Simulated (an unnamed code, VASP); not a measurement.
# BiAs: VASP beside the unnamed code

```
CELL_PARAMETERS angstrom
0.00000 3.35285 3.35285
3.35285 0.00000 3.35285
3.35285 3.35285 0.00000
ATOMIC_POSITIONS crystal
Bi 0.00000 0.00000 0.00000
As 0.25000 0.25000 0.25000
```

Alike in both runs: task electric field gradients; functional PBE; k mesh 10 × 10 × 10; occupations fermi-dirac, width 0.03 eV; no spin polarisation.

|  | VASP | unnamed code |
| --- | --- | --- |
| version | VASP 6.6.1 | unnamed code |
| potentials or method | VASP PAW PBE potentials, release 64 (Bi_d, As), cutoff 400 eV | all-electron PAW with datasets made for the crystal, scalar-relativistic |

```csv
,VASP,unnamed code,unnamed code less VASP
pressure (GPa),0.0,0.0,+0.03
```

The unnamed code ran all-electron here, and VASP with PAW potentials.

Spin-orbit coupling is off throughout.
